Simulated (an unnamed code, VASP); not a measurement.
**Y2Be2Pb in VASP and in the unnamed code**

```
Y Be Pb
1.0
     4.21933    0.00000    0.00000
     0.00000    4.21933    0.00000
     0.00000    0.00000    5.72339
Y Be Pb
2 2 1
Direct
  0.00000 0.50000 0.50000
  0.50000 0.00000 0.50000
  0.50000 0.50000 0.24000
  0.50000 0.50000 0.76000
  0.00000 0.00000 0.00000
```

Change from the starting cell: species swapped into the CeMg2Si2 type (P4/mmm, No. 123).

Alike in both runs: task relaxation of cell and atoms; functional PBE; k mesh 4 × 4 × 4; occupations gaussian, width 0.1 eV; no spin polarisation.

|  | VASP | unnamed code |
| --- | --- | --- |
| version | VASP 6.6.1 | unnamed code |
| potentials or method | VASP PAW PBE potentials, release 64 (Y_sv, Be, Pb_d) | scalar-relativistic, plane waves, PAW |
| plane-wave cutoff (eV) | 600 | 420 |
| valence electrons in the cell | 40 | 40 |

|  | VASP | unnamed code | unnamed code less VASP |
| --- | --- | --- | --- |
| gap on the k mesh at the Fermi level, each at its own relaxed structure (eV) | none | none | - |
| relaxed volume (Å³/atom) | 22.85 | 22.87 | +0.013 |
| relaxed length of the cell vector where the two differ most in proportion (Å) | 3.939 | 3.940 | +0.0009 |

A gap of «none» marks a metal or a gap that the smearing closes.

The k mesh is coarse, so the values compare programs but aren't converged. Neither program's run includes spin-orbit coupling.

Time and hardware:

|  | VASP | unnamed code |
| --- | --- | --- |
| wall time | not given | 29 s |
| run on | 1 core | 1 thread |
| processor | Intel Xeon Platinum 8259CL (Skylake/Cascade Lake) | Intel Xeon 6975P-C (Granite Rapids) |
| launch command | `mpirun -np 1 vasp_std > vasp.out` | `dft run input.yaml --threads 1 --pin off --max-ram 2560MiB --backend cpu --events-out ev --progress --plain --runs-dir out` |

Each time is that of a single run on a host shared with other jobs, which can slow it. The unnamed code's time covers its whole relaxation, of 17 steps. The unnamed code was a development build. These times show the scale of the cost.
